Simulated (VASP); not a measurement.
# CrAgAs2 (R-3m) in VASP: single point with PBEsol

Aim: the single point of CrAgAs2 with PBEsol.

All numbers are computed with VASP 6.6.1; they aren't measurements. Logs are shortened: lines on timing, memory, paths and dates and some standing lists are left out, and cuts for length are marked.

### 1 The cell of the first run

Symmetry: R-3m, No. 166, trigonal system. Conventional cell: a = 3.434 Å, b = 3.434 Å, c = 21.275 Å, α = 90.00°, β = 90.00°, γ = 120.00°. Within 2.9 Å of As (site symmetry 3m) lie 3 Cr at 2.17 Å and 1 Ag at 2.66 Å and 3 As at 2.66 Å. Ag (site symmetry -3m) has 2 As at 2.66 Å and 6 Ag at 3.43 Å within 3.5 Å. Within 2.9 Å of Cr (site symmetry -3m) lie 6 As at 2.17 Å.

### 2 Single point, PBEsol

Input file INCAR:

```
SYSTEM = CrAgAs2
ALGO = Normal
EDIFF = 1E-7
ENCUT = 520
GGA = PS
ISIF = 2
ISMEAR = -1
LASPH = .TRUE.
LCHARG = .FALSE.
LREAL = .FALSE.
LWAVE = .FALSE.
NBANDS = 24
NELM = 80
PREC = Accurate
SIGMA = 0.1
```

Input file KPOINTS:

```
k-points
0
G
  10 10 10
  0 0 0
```

Input file POSCAR:

```
CrAgAs2
1.0
    1.7171410000      2.9741740000      0.0000000000
   -1.7171410000      2.9741740000      0.0000000000
    0.0000000000     -1.9827790000      7.0916040000
As Ag Cr
2 1 1
Direct
    0.1250000000      0.1250000000      0.3750000000
    0.8750000000      0.8750000000      0.6250000000
    0.0000000000      0.0000000000      0.0000000000
    0.5000000000      0.5000000000      0.5000000000
```

Potentials or basis: VASP PAW PBE potentials, release 64 (As, Ag, Cr_pv).

Command:

```sh
> cat potpaw_PBE.64/As/POTCAR potpaw_PBE.64/Ag/POTCAR potpaw_PBE.64/Cr_pv/POTCAR > POTCAR
> mpirun -np 1 vasp_std > vasp.out
```

OUTCAR:

```text
SYSTEM = CrAgAs2
   EDIFF = 1E-7
   ENCUT = 520
   GGA = PS
   ISIF = 2
   ISMEAR = -1
   LASPH = .TRUE.
   LREAL = .FALSE.
   NELM = 80
   PREC = Accurate

 ion  position               nearest neighbor table
   1  0.125  0.125  0.375-   4 2.17   4 2.17   4 2.17   3 2.66   2 2.66   2 2.66   2 2.66
   2  0.875  0.875  0.625-   4 2.17   4 2.17   4 2.17   3 2.66   1 2.66   1 2.66   1 2.66
   3  0.000  0.000  0.000-   1 2.66   2 2.66
   4  0.500  0.500  0.500-   1 2.17   2 2.17   1 2.17   1 2.17   2 2.17   2 2.17

  LATTYP: Found a trigonal (rhomboedric) cell.
 ALAT       =     7.3635782438
 COS(alpha) =     0.8912412770

  Lattice vectors:

 A1 = (   1.7171410000,   0.9913950000,   7.0916040000)
 A2 = (  -1.7171410000,   0.9913950000,   7.0916040000)
 A3 = (   0.0000000000,  -1.9827790000,   7.0916040000)

Analysis of symmetry for initial positions (statically):
=====================================================================
 Subroutine PRICEL returns:
 Original cell was already a primitive cell.

 Routine SETGRP: Setting up the symmetry group for a
 trigonal (rhombohedral) supercell.

 Subroutine GETGRP returns: Found 12 space group operations
 (whereof 12 operations were pure point group operations)
 out of a pool of 12 trial point group operations.

The static configuration has the point symmetry D_3d.

Analysis of symmetry for dynamics (positions and initial velocities):
=====================================================================
 Subroutine PRICEL returns:
 Original cell was already a primitive cell.

 Routine SETGRP: Setting up the symmetry group for a
 trigonal (rhombohedral) supercell.

 Subroutine GETGRP returns: Found 12 space group operations
 (whereof 12 operations were pure point group operations)
 out of a pool of 12 trial point group operations.

The dynamic configuration has the point symmetry D_3d.

 Subroutine INISYM returns: Found 12 space group operations
 (whereof 12 operations are pure point group operations),
 and found     1 'primitive' translations

----------------------------------------------------------------------------------------

                                     Primitive cell

  volume of cell :      72.4347

  direct lattice vectors                    reciprocal lattice vectors
     1.717141000  2.974174000  0.000000000     0.291181679  0.168113903  0.047003854
    -1.717141000  2.974174000  0.000000000    -0.291181679  0.168113903  0.047003854
     0.000000000 -1.982779000  7.091604000     0.000000000  0.000000000  0.141011822

  length of vectors
     3.434280739  3.434280739  7.363576567     0.339497301  0.339497301  0.141011822

  position of ions in fractional coordinates (direct lattice)
     0.125000000  0.125000000  0.375000000
     0.875000000  0.875000000  0.625000000
     0.000000000  0.000000000  0.000000000
     0.500000000  0.500000000  0.500000000

  ion indices of the primitive-cell ions
   primitive index   ion index
                 1           1
                 2           2
                 3           3
                 4           4

----------------------------------------------------------------------------------------

 KPOINTS: k-points

Automatic generation of k-mesh.
 Grid dimensions read from file:
 generate k-points for:   10   10   10

 Generating k-lattice:

  Cartesian coordinates                     Fractional coordinates (reciprocal lattice)
     0.029118168  0.016811390  0.004700385     0.100000000  0.000000000  0.000000000
    -0.029118168  0.016811390  0.004700385     0.000000000  0.100000000  0.000000000
     0.000000000  0.000000000  0.014101182     0.000000000  0.000000000  0.100000000

  Length of vectors
     0.033949730  0.033949730  0.014101182

  Shift w.r.t. Gamma in fractional coordinates (k-lattice)
     0.000000000  0.000000000  0.000000000

 Subroutine IBZKPT returns following result:
 ===========================================

 Found    116 irreducible k-points:

 Following reciprocal coordinates:
            Coordinates               Weight
  0.000000  0.000000  0.000000      1.000000
  0.100000  0.000000 -0.000000      6.000000
  0.200000  0.000000 -0.000000      6.000000
  0.300000  0.000000 -0.000000      6.000000
  0.400000  0.000000 -0.000000      6.000000
  0.500000  0.000000 -0.000000      3.000000
[... 16 lines left out ...]
  0.300000  0.300000 -0.000000      6.000000
  0.400000  0.300000  0.000000     12.000000
 [... further k-points ...]
   k-points           NKPTS =    116   k-points in BZ     NKDIM =    116   number of bands    NBANDS=     24
   number of dos      NEDOS =    301   number of ions     NIONS =      4
   total plane-waves  NPLWV =  43904
   dimension x,y,z NGX =    28 NGY =   28 NGZ =   56
   dimension x,y,z NGXF=    56 NGYF=   56 NGZF=  112
   ions per type =               2   1   1
   NGX,Y,Z   is equivalent  to a cutoff of  13.55, 13.55, 12.64 a.u.
   NGXF,Y,Z  is equivalent  to a cutoff of  27.11, 27.11, 25.29 a.u.
 SYSTEM =  CrAgAs2
   PREC   = accura    normal or accurate (medium, high low for compatibility)
   ISTART =      0    job   : 0-new  1-cont  2-samecut
   ICHARG =      2    charge: 1-file 2-atom 10-const
   ISPIN  =      1    spin polarized calculation?
   LNONCOLLINEAR =      F non collinear calculations
   LSORBIT =      F    spin-orbit coupling
   LASPH  =      T    aspherical Exc in radial PAW
   ENCUT  =  520.0 eV  38.22 Ry    6.18 a.u.   6.39  6.39 13.69*2*pi/ulx,y,z
   NELM   =     80;   NELMIN=  2; NELMDL= -5     # of ELM steps
   EDIFF  = 0.1E-06   stopping-criterion for ELM
   LREAL  =      F    real-space projection
   EDIFFG = 0.1E-05   stopping-criterion for IOM
   NSW    =      0    number of steps for IOM
   IBRION =     -1    ionic relax: 0-MD 1-quasi-New 2-CG
   NFREE  =      0    steps in history (QN), initial steepest desc. (CG)
   ISIF   =      2    stress and relaxation
   ISYM   =      2    0-nonsym 1-usesym 2-fastsym
   POTIM  = 0.5000    time-step for ionic-motion
   TEBEG  =    0.0;   TEEND  =   0.0 temperature during run
   PSTRESS=    0.0 pullay stress
   NELECT =      33.0000    total number of electrons
   NUPDOWN=      -1.0000    fix difference up-down
   EMIN   =  10.00;   EMAX   =-10.00  energy-range for DOS
   EFERMI =   0.00;   METHOD = LEGACY
   ISMEAR =    -1;   SIGMA  =   0.10  broadening in eV -4-tet -1-fermi 0-gaus
   EFERMI_NEDOS =   21; number of points for ismear=-14 and -15
   IALGO  =     38    algorithm
   IMIX   =      4    mixing-type and parameters
     AMIX     =   0.40;   BMIX     =  1.00
     AMIX_MAG =   1.60;   BMIX_MAG =  1.00
  volume/ion in A,a.u.               =      18.11       122.20
  Fermi-wavevector in a.u.,A,eV,Ry     =   1.259691  2.380470 21.590001  1.586820
  Thomas-Fermi vector in A             =   2.393238
   LORBIT       =      0    0 simple, 1 ext, 2 COOP (PROOUT), +10 PAW based schemes
   GGA     = PS    functional components
   LHFCALC =     F    Hartree Fock is set to
   AEXX    =    0.0000 exact exchange contribution
   IVDW    =     0    specifies the selected vdW correction
   LEPSILON=     F    determine dielectric tensor
   LRPA    =     F    only Hartree local field effects (RPA)
 non-spin polarized calculation
  energy-cutoff  :      520.00
  volume of cell :       72.43
 maximum number of plane-waves:      1970
 NGX is ok and might be reduce to    28
   NGX = 13   NGY = 13   NGZ = 27

 number of electron      32.9999996 magnetization

 Free energy of the ion-electron system (eV)
  ---------------------------------------------------
  ext. energy  EPLUGINS =         0.00000000
  ---------------------------------------------------
  free energy    TOTEN  =       -19.67082422 eV

  energy without entropy =      -19.56293967  energy(sigma->0) =      -19.61688194

 E-fermi :   6.2813     XC(G=0): -10.9093

 val. band max:        6.2729327904   @ k =   0.4000   0.1000   0.3000
 cond. band min:       6.3017491428   @ k =   0.4000   0.1000   0.2000
 fundamental gap:      0.0288163524
 Fermi energy:         6.2813198815

 k-point     1 :       0.0000    0.0000    0.0000
  band No.  band energies     occupation
      1     -36.2415      2.00000
      2     -36.2415      2.00000
      3     -35.9932      2.00000
      4      -8.9315      2.00000
      5      -3.7392      2.00000
      6       0.1063      2.00000
[... 16 lines left out ...]
     23      12.4330      0.00000
     24      14.6190      0.00000

 k-point     2 :       0.1000    0.0000   -0.0000
  band No.  band energies     occupation
      1     -36.2497      2.00000
      2     -36.2434      2.00000
      3     -35.9921      2.00000
      4      -8.7574      2.00000
      5      -3.7465      2.00000
      6       0.2257      2.00000
[... 16 lines left out ...]
     23      12.2681      0.00000
     24      14.8278      0.00000

 k-point     3 :       0.2000    0.0000   -0.0000
  band No.  band energies     occupation
      1     -36.2712      2.00000
      2     -36.2482      2.00000
      3     -35.9893      2.00000
      4      -8.2519      2.00000
      5      -3.8130      2.00000
      6       0.5070      2.00000
[... 16 lines left out ...]
     23      12.5396      0.00000
     24      14.0901      0.00000

 k-point     4 :       0.3000    0.0000   -0.0000
  band No.  band energies     occupation
      1     -36.2975      2.00000
      2     -36.2542      2.00000
      3     -35.9859      2.00000
      4      -7.4686      2.00000
      5      -4.0547      2.00000
      6       0.1130      2.00000
[... 16 lines left out ...]
     23      12.5941      0.00000
     24      13.4432      0.00000

 k-point     5 :       0.4000    0.0000   -0.0000
  band No.  band energies     occupation
      1     -36.3187      2.00000
      2     -36.2590      2.00000
      3     -35.9831      2.00000
      4      -6.5150      2.00000
      5      -4.5743      2.00000
      6      -0.1380      2.00000
[... 16 lines left out ...]
     23      11.9881      0.00000
     24      13.4036      0.00000

 k-point     6 :       0.5000    0.0000   -0.0000
  band No.  band energies     occupation
      1     -36.3268      2.00000
      2     -36.2609      2.00000
      3     -35.9820      2.00000
      4      -5.7637      2.00000
      5      -5.1609      2.00000
      6      -0.2396      2.00000
[... 16 lines left out ...]
     23      12.0023      0.00000
     24      13.5709      0.00000
[... 379 lines left out ...]
 k-point    21 :      -0.3000    0.2000    0.0000
  band No.  band energies     occupation
      1     -36.3126      2.00000
      2     -36.2752      2.00000
      3     -35.9820      2.00000
      4      -6.1826      2.00000
      5      -4.5606      2.00000
      6       0.2524      2.00000
[... 16 lines left out ...]
     23      12.0714      0.00000
     24      13.5341      0.00000

 k-point    22 :      -0.2000    0.2000    0.0000
  band No.  band energies     occupation
      1     -36.3018      2.00000
      2     -36.2649      2.00000
      3     -35.9843      2.00000
      4      -7.0435      2.00000
      5      -4.1555      2.00000
      6       0.2433      2.00000
[... 16 lines left out ...]
     23      13.3198      0.00000
     24      13.3887      0.00000

 k-point    23 :       0.3000    0.3000   -0.0000
  band No.  band energies     occupation
      1     -36.2975      2.00000
      2     -36.2542      2.00000
      3     -35.9859      2.00000
      4      -7.4613      2.00000
      5      -4.0914      2.00000
      6      -0.0613      2.00000
[... 16 lines left out ...]
     23      12.8187      0.00000
     24      13.4513      0.00000

 k-point    24 :       0.4000    0.3000    0.0000
  band No.  band energies     occupation
      1     -36.3086      2.00000
      2     -36.2612      2.00000
      3     -35.9839      2.00000
      4      -6.8913      2.00000
      5      -4.3228      2.00000
      6      -0.1658      2.00000
[... 16 lines left out ...]
     23      12.6770      0.00000
     24      13.3247      0.00000

 [... further k-points ...]

------------------------ aborting loop because EDIFF is reached ----------------------------------------

  FORCE on cell =-STRESS in cart. coord.  units (eV):
  Direction    XX          YY          ZZ          XY          YZ          ZX
  --------------------------------------------------------------------------------------
  -------------------------------------------------------------------------------------
  Total       14.9905574     14.9905427      9.3306340      0.0000000      0.0000048      0.0000000
  in kB      331.5748347    331.5745101    206.3834817      0.0000000      0.0001067      0.0000000
  external PRESSURE =     289.8442755 kB  Pullay stress =       0.0000000 kB

 VOLUME and BASIS-vectors are now :
 -----------------------------------------------------------------------------
  energy-cutoff  :      520.00
  volume of cell :       72.43
      direct lattice vectors                 reciprocal lattice vectors
     1.717141000  2.974174000  0.000000000     0.291181679  0.168113903  0.047003854
    -1.717141000  2.974174000  0.000000000    -0.291181679  0.168113903  0.047003854
     0.000000000 -1.982779000  7.091604000     0.000000000  0.000000000  0.141011822

 POSITION                                       TOTAL-FORCE (eV/Angst)
 -----------------------------------------------------------------------------------
      0.00000      0.00000      2.65935         0.000000     -0.000003     -5.968131
      0.00000      3.96557      4.43225         0.000000      0.000003      5.968131
      0.00000      0.00000      0.00000         0.000000      0.000000      0.000000
      0.00000      1.98278      3.54580         0.000000     -0.000000      0.000000
 -----------------------------------------------------------------------------------
    total drift:                               -0.000000     -0.000000      0.000000

  FREE ENERGIE OF THE ION-ELECTRON SYSTEM (eV)
  ---------------------------------------------------
  free  energy   TOTEN  =       -19.6708242188 eV

  energy  without entropy=      -19.5629396674  energy(sigma->0) =      -19.61688194
```

Run time: 2.9 min. Hardware: 1 thread of Intel Xeon Platinum 8259CL at 2.50GHz (Skylake/Cascade Lake), shared host; peak memory 0.36 GiB.

What came out:

```yaml
Free_energy: -19.6708 eV
Pressure: 29.0 GPa
Largest_force: 5.968 eV/Å
Band_gap_on_the_k_mesh: zero (an odd number of electrons rules out a gap without spin polarisation)
```

Forces on the atoms (eV/Å):
```
As   0.000  0.000 -5.968
As   0.000  0.000  5.968
Ag   0.000  0.000  0.000
Cr   0.000  0.000  0.000
```

Stress tensor (GPa, compression positive):
```
33.16  0.00  0.00
 0.00 33.16  0.00
 0.00  0.00 20.64
```

Caveat: the cell stands under pressure; the PAW data sets were made with another functional, which shifts forces and pressure a little; the run has no spin polarisation. Spin polarisation is off, so any magnetic state and its effect on volume and gap are missing.
